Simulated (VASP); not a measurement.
A run of VASP 6.6.1 is set up as follows.

The input INCAR:

```
SYSTEM = TlZn2
ALGO = Normal ; EDIFF = 1E-7
EDIFFG = -0.04 ; ENCUT = 500
GGA = PE ; GGA_COMPAT = .False.
IBRION = 2 ; ISIF = 3
ISMEAR = 0 ; LASPH = .True.
LCHARG = .False. ; LREAL = .False.
LWAVE = .False. ; NELM = 120
NELMIN = 4 ; NSW = 90
PREC = Accurate ; SIGMA = 0.1
```

Contents of KPOINTS:

```
k-points
0
Gamma
  6 6 2
  0 0 0
```

File POSCAR:

```
TlZn2
1.0
    2.9991467800      0.0000000000      0.0000000000
   -1.4995733900      2.5973373000      0.0000000000
    0.0000000000      0.0000000000      7.6184052200
Zn Tl
2 1
Direct
    0.3333333300      0.6666666700      0.8625969100
    0.6666666700      0.3333333300      0.1374030900
    0.0000000000      0.0000000000      0.5000000000
```

Potentials or basis: VASP PAW PBE potentials, release 64 (Zn, Tl_d).

The run is started by

```sh
$ cat potpaw_PBE.64/Zn/POTCAR potpaw_PBE.64/Tl_d/POTCAR > POTCAR
$ mpirun -np 1 vasp_std > vasp.out
```

Task: Predict the band gap on the k mesh.

Result: Zero (an odd number of electrons rules out a gap without spin polarisation).

Task: What does it give for the relaxed cell?

Result: a = 3.406 Å, b = 3.406 Å, c = 6.263 Å, α = 90.00°, β = 90.00°, γ = 120.00°.

Step by step:
| step | energy change (eV) | largest force (eV/Å) | pressure (GPa) | volume (Å³) |
| --- | --- | --- | --- | --- |
| 1 | 0.0000 | 0.3504 | 5.19 | 59.35 |
| 2 | -0.1356 | 0.1436 | 0.39 | 64.99 |
| 3 | -0.1411 | 0.0865 | -0.16 | 66.08 |
| 4 | -0.1406 | 0.0125 | -1.05 | 68.31 |
| 5 | -0.1426 | 0.0359 | -0.61 | 67.11 |
| 6 | -0.1513 | 0.0021 | -0.24 | 66.48 |
| 7 | -0.1559 | 0.0232 | 0.07 | 65.77 |
| 8 | -0.1570 | 0.0581 | 0.07 | 65.48 |
| 9 | -0.1614 | 0.1534 | 0.01 | 64.88 |
| 10 | -0.1760 | 0.2597 | 0.04 | 63.67 |
| 11 | -0.1943 | 0.2381 | 1.48 | 61.19 |
| 12 | -0.2000 | 0.2142 | 0.68 | 62.19 |
| 13 | -0.2005 | 0.2215 | 0.96 | 61.86 |
| 14 | -0.2040 | 0.1934 | 0.84 | 62.06 |
| 15 | -0.2436 | 0.0859 | -0.04 | 62.30 |
| 16 | -0.3211 | 0.0250 | -0.13 | 62.68 |
| 17 | -0.3268 | 0.0770 | 0.12 | 62.79 |
| 18 | -0.3268 | 0.0724 | 0.04 | 62.78 |
| 19 | -0.3273 | 0.0393 | 0.03 | 62.91 |

Caveat: the k points lie up to 0.50 Å⁻¹ apart in the final cell, too coarse for converged energies and pressures of a metal; a cell axis changed by over 15 % at a fixed basis, so the end point is rough; spin-orbit coupling is left out, which moves the levels of the heavy elements.

Time and hardware: the PBE cell relaxation behind this (3 atoms in its input) needed 7.6 min (wall time) on one MPI rank of Intel Xeon 8259CL. The host was shared, so the time is rough.
